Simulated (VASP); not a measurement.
# SiC (P6_3mc) in VASP: a series of runs

Runs on SiC. Level: RPBE. Tasks: single point, relaxation of cell and atoms.

All numbers are computed with VASP 6.6.1; they aren't measurements. Logs are shortened: lines on timing, memory, paths and dates and some standing lists are left out, and cuts for length are marked.

## 1. The cell of the first run

Symmetry: P6_3mc, No. 186, hexagonal system. The conventional cell has a = 3.077 Å, b = 3.077 Å, c = 15.098 Å, α = 90.00°, β = 90.00°, γ = 120.00°. Si (site symmetry 3m) has 4 C at 1.88 to 1.89 Å within 2.5 Å. Within 2.5 Å of Si (site symmetry 3m) lie 4 C at 1.88 to 1.89 Å. Si (site symmetry 3m) has 4 C at 1.89 Å within 2.5 Å. Within 2.5 Å of C (site symmetry 3m) lie 4 Si at 1.88 to 1.89 Å. Within 2.5 Å of C (site symmetry 3m) lie 4 Si at 1.88 to 1.89 Å. Within 2.5 Å of C (site symmetry 3m) lie 4 Si at 1.89 Å.

## 2. Single point, RPBE

File INCAR:

```
ALGO = Normal
EDIFF = 1E-6
ENCUT = 600
GGA = RP
GGA_COMPAT = F
ISIF = 2
ISMEAR = 0
LASPH = T
LCHARG = F
LREAL = F
LWAVE = F
NBANDS = 36
NELM = 120
PREC = Accurate
SIGMA = 0.1
```

File KPOINTS:

```
k-points
0
Gamma
  6 6 2
```

File POSCAR:

```
SiC
1.0
    3.0766210100      0.0000000000      0.0000000000
   -1.5383105100      2.6644319500      0.0000000000
    0.0000000000      0.0000000000     15.0980843200
Si C
6 6
Direct
    0.3333333300      0.6666666700      0.8329861500
    0.6666666700      0.3333333300      0.3329861500
    0.6666666700      0.3333333300      0.6665006000
    0.3333333300      0.6666666700      0.1665006000
    0.0000000000      0.0000000000      0.4997294200
    0.0000000000      0.0000000000      0.9997294200
    0.0000000000      0.0000000000      0.8743664100
    0.0000000000      0.0000000000      0.3743664100
    0.3333333300      0.6666666700      0.7079967800
    0.6666666700      0.3333333300      0.2079967800
    0.6666666700      0.3333333300      0.5415216400
    0.3333333300      0.6666666700      0.0415216400
```

Potentials or basis: VASP PAW PBE potentials, release 64 (Si, C).

Launch:

```
$ cat potpaw_PBE.64/Si/POTCAR potpaw_PBE.64/C/POTCAR > POTCAR
$ mpirun -np 1 vasp_std > vasp.out
```

OUTCAR:

```text
EDIFF = 1E-6
   ENCUT = 600
   GGA = RP
   ISIF = 2
   ISMEAR = 0
   LASPH = T
   LREAL = F
   NELM = 120
   PREC = Accurate

 ion  position               nearest neighbor table
   1  0.333  0.667  0.833-   7 1.88   7 1.88   7 1.88   9 1.89   3 3.08   3 3.08   3 3.08   6 3.08
                             6 3.08   6 3.08
   2  0.667  0.333  0.333-   8 1.88   8 1.88   8 1.88  10 1.89   4 3.08   4 3.08   4 3.08   5 3.08
                             5 3.08   5 3.08
   3  0.667  0.333  0.667-   9 1.88   9 1.88   9 1.88  11 1.89   1 3.08   1 3.08   1 3.08   5 3.08
                             5 3.08   5 3.08
   4  0.333  0.667  0.167-  10 1.88  10 1.88  10 1.88  12 1.89   2 3.08   2 3.08   2 3.08   6 3.08
                             6 3.08   6 3.08
   5  0.000  0.000  0.500-  11 1.89  11 1.89  11 1.89   8 1.89   2 3.08   2 3.08   2 3.08   3 3.08
                             3 3.08   3 3.08
   6  0.000  0.000  1.000-  12 1.89  12 1.89  12 1.89   7 1.89   1 3.08   1 3.08   1 3.08   4 3.08
                             4 3.08   4 3.08
   7  0.000  0.000  0.874-   1 1.88   1 1.88   1 1.88   6 1.89
   8  0.000  0.000  0.374-   2 1.88   2 1.88   2 1.88   5 1.89
   9  0.333  0.667  0.708-   3 1.88   3 1.88   3 1.88   1 1.89
  10  0.667  0.333  0.208-   4 1.88   4 1.88   4 1.88   2 1.89
  11  0.667  0.333  0.542-   5 1.89   5 1.89   5 1.89   3 1.89
  12  0.333  0.667  0.042-   6 1.89   6 1.89   6 1.89   4 1.89

  LATTYP: Found a hexagonal cell.
 ALAT       =     3.0766210100
 C/A-ratio  =     4.9073591680

  Lattice vectors:

 A1 = (   3.0766210100,   0.0000000000,   0.0000000000)
 A2 = (  -1.5383105100,   2.6644319500,   0.0000000000)
 A3 = (   0.0000000000,   0.0000000000,  15.0980843200)

Analysis of symmetry for initial positions (statically):
=====================================================================
 Subroutine PRICEL returns:
 Original cell was already a primitive cell.

 Routine SETGRP: Setting up the symmetry group for a
 hexagonal supercell.

 Subroutine GETGRP returns: Found 12 space group operations
 (whereof  6 operations were pure point group operations)
 out of a pool of 24 trial point group operations.

The static configuration has the point symmetry C_3v.
 The point group associated with its full space group is C_6v.

Analysis of symmetry for dynamics (positions and initial velocities):
=====================================================================
 Subroutine PRICEL returns:
 Original cell was already a primitive cell.

 Routine SETGRP: Setting up the symmetry group for a
 hexagonal supercell.

 Subroutine GETGRP returns: Found 12 space group operations
[... 128 lines left out ...]
   ISMEAR =     0;   SIGMA  =   0.10  broadening in eV -4-tet -1-fermi 0-gaus
   EFERMI_NEDOS =   21; number of points for ismear=-14 and -15
   IALGO  =     38    algorithm
   IMIX   =      4    mixing-type and parameters
     AMIX     =   0.40;   BMIX     =  1.00
     AMIX_MAG =   1.60;   BMIX_MAG =  1.00
  volume/ion in A,a.u.               =      10.31        69.60
  Fermi-wavevector in a.u.,A,eV,Ry     =   1.193865  2.256077 19.392557  1.425313
  Thomas-Fermi vector in A             =   2.329869
   LORBIT       =      0    0 simple, 1 ext, 2 COOP (PROOUT), +10 PAW based schemes
   GGA     = RP    functional components
   LHFCALC =     F    Hartree Fock is set to
   AEXX    =    0.0000 exact exchange contribution
   IVDW    =     0    specifies the selected vdW correction
   LEPSILON=     F    determine dielectric tensor
   LRPA    =     F    only Hartree local field effects (RPA)
 non-spin polarized calculation
 Gauss-broadening in eV      SIGMA  =   0.10
  energy-cutoff  :      600.00
  volume of cell :      123.77
 maximum number of plane-waves:      4176
 NGX is ok and might be reduce to    28

 number of electron      48.0000001 magnetization

 Free energy of the ion-electron system (eV)
  ---------------------------------------------------
  ext. energy  EPLUGINS =         0.00000000
  ---------------------------------------------------
  free energy    TOTEN  =       -85.85590254 eV

  energy without entropy =      -85.85590254  energy(sigma->0) =      -85.85590254

 E-fermi :   8.7715     XC(G=0): -11.3011

 val. band max:        8.2787840145   @ k =   0.0000   0.0000   0.0000
 cond. band min:      10.3114130361   @ k =   0.5000   0.0000   0.0000
 fundamental gap:      2.0326290216
 Fermi energy:         8.7715208894

 k-point     1 :       0.0000    0.0000    0.0000
  band No.  band energies     occupation
      1      -7.2216      2.00000
      2      -6.7007      2.00000
      3      -6.6629      2.00000
      4      -5.1714      2.00000
      5      -5.1407      2.00000
      6      -3.6642      2.00000
[... 535 lines left out ...]
     35      17.6488      0.00000
     36      17.6488      0.00000

------------------------ aborting loop because EDIFF is reached ----------------------------------------

  FORCE on cell =-STRESS in cart. coord.  units (eV):
  Direction    XX          YY          ZZ          XY          YZ          ZX
  --------------------------------------------------------------------------------------
  -------------------------------------------------------------------------------------
  Total        5.1233862      5.1233862      4.8948218     -0.0000000      0.0000000     -0.0000000
  in kB       66.3234629     66.3234628     63.3646423     -0.0000001      0.0000000     -0.0000000
  external PRESSURE =      65.3371893 kB  Pullay stress =       0.0000000 kB

 VOLUME and BASIS-vectors are now :
 -----------------------------------------------------------------------------
  energy-cutoff  :      600.00
  volume of cell :      123.77
      direct lattice vectors                 reciprocal lattice vectors
     3.076621010  0.000000000  0.000000000     0.325031909  0.187657261  0.000000000
    -1.538310510  2.664431950  0.000000000     0.000000000  0.375314521  0.000000000
     0.000000000  0.000000000 15.098084320     0.000000000  0.000000000  0.066233568

 POSITION                                       TOTAL-FORCE (eV/Angst)
 -----------------------------------------------------------------------------------
     -0.00000      1.77629     12.57650        -0.000000     -0.000000      0.011059
      1.53831      0.88814      5.02745         0.000000      0.000000      0.011059
      1.53831      0.88814     10.06288         0.000000     -0.000000      0.006758
     -0.00000      1.77629      2.51384        -0.000000      0.000000      0.006758
      0.00000      0.00000      7.54496         0.000000      0.000000     -0.008999
      0.00000      0.00000     15.09400        -0.000000     -0.000000     -0.008999
      0.00000      0.00000     13.20126         0.000000     -0.000000      0.003182
      0.00000      0.00000      5.65222        -0.000000      0.000000      0.003182
     -0.00000      1.77629     10.68940        -0.000000     -0.000000     -0.005294
      1.53831      0.88814      3.14035         0.000000     -0.000000     -0.005294
      1.53831      0.88814      8.17594        -0.000000     -0.000000     -0.006706
     -0.00000      1.77629      0.62690        -0.000000      0.000000     -0.006706
 -----------------------------------------------------------------------------------
    total drift:                                0.000000      0.000000      0.000174

  FREE ENERGIE OF THE ION-ELECTRON SYSTEM (eV)
  ---------------------------------------------------
  free  energy   TOTEN  =       -85.8559025351 eV

  energy  without entropy=      -85.8559025351  energy(sigma->0) =      -85.85590254
```

OSZICAR:

```text
N       E                     dE             d eps       ncg     rms          rms(c)
DAV:   1     0.146064902985E+03    0.14606E+03   -0.23636E+04  1008   0.133E+03
DAV:   2    -0.835739191459E+02   -0.22964E+03   -0.21463E+03  1320   0.224E+02
DAV:   3    -0.964109040162E+02   -0.12837E+02   -0.12733E+02  1328   0.493E+01
DAV:   4    -0.966018406600E+02   -0.19094E+00   -0.19051E+00  1272   0.688E+00
DAV:   5    -0.966057083989E+02   -0.38677E-02   -0.38647E-02  1284   0.932E-01    0.229E+01
DAV:   6    -0.861166993665E+02    0.10489E+02   -0.29945E+01  1252   0.203E+01    0.108E+01
DAV:   7    -0.858739809871E+02    0.24272E+00   -0.33979E+00  1340   0.701E+00    0.429E+00
DAV:   8    -0.858531639912E+02    0.20817E-01   -0.22039E-01  1220   0.188E+00    0.127E+00
DAV:   9    -0.858544131333E+02   -0.12491E-02   -0.29718E-02  1248   0.839E-01    0.208E-01
DAV:  10    -0.858556424904E+02   -0.12294E-02   -0.25403E-03  1276   0.223E-01    0.103E-01
DAV:  11    -0.858558932814E+02   -0.25079E-03   -0.58707E-04  1184   0.126E-01    0.108E-02
DAV:  12    -0.858558985564E+02   -0.52750E-05   -0.19284E-05  1332   0.211E-02    0.723E-03
DAV:  13    -0.858559017118E+02   -0.31554E-05   -0.42246E-06  1168   0.104E-02    0.420E-03
DAV:  14    -0.858559025351E+02   -0.82330E-06   -0.12950E-07   788   0.210E-03
   1 F= -.85855903E+02 E0= -.85855903E+02  d E =-.453164E-13
```

stdout:

```text
POSCAR found type information on POSCAR SiC
 POSCAR found :  2 types and      12 ions
 scaLAPACK will be used
 -----------------------------------------------------------------------------
|                                                                             |
|                                                                             |
|     You enforced a specific xc type in the INCAR file but a different       |
|     I HOPE YOU KNOW WHAT YOU ARE DOING!                                     |
|                                                                             |
 -----------------------------------------------------------------------------

 LDA part: xc-table for (Slater+PW92), standard interpolation
 POSCAR, INCAR and KPOINTS ok, starting setup
 FFT: planning ... GRIDC
 FFT: planning ... GRID_SOFT
 FFT: planning ... GRID
 WAVECAR not read
 entering main loop
```

It took 2.5 min on 1 thread of Oxide Virtual Turin-like, shared host; peak memory 0.27 GiB.

Results:

```yaml
Free_energy: -85.8559 eV
Pressure: 6.5 GPa
Largest_force: 0.011 eV/Å
Band_gap_on_the_k_mesh: 2.03 eV (least direct gap 3.13 eV)
```

Forces in eV/Å, atoms in the order of the input:
```
Si   0.000  0.000  0.011
Si   0.000  0.000  0.011
Si   0.000  0.000  0.007
Si   0.000  0.000  0.007
Si   0.000  0.000 -0.009
Si   0.000  0.000 -0.009
C    0.000  0.000  0.003
C    0.000  0.000  0.003
C    0.000  0.000 -0.005
C    0.000  0.000 -0.005
C    0.000  0.000 -0.007
C    0.000  0.000 -0.007
```

Caveat: the cell stands under pressure; the PAW data sets were made with another functional, which shifts forces and pressure a little. A k mesh can miss the band edges.

(Part 1 of 2 ends here.)
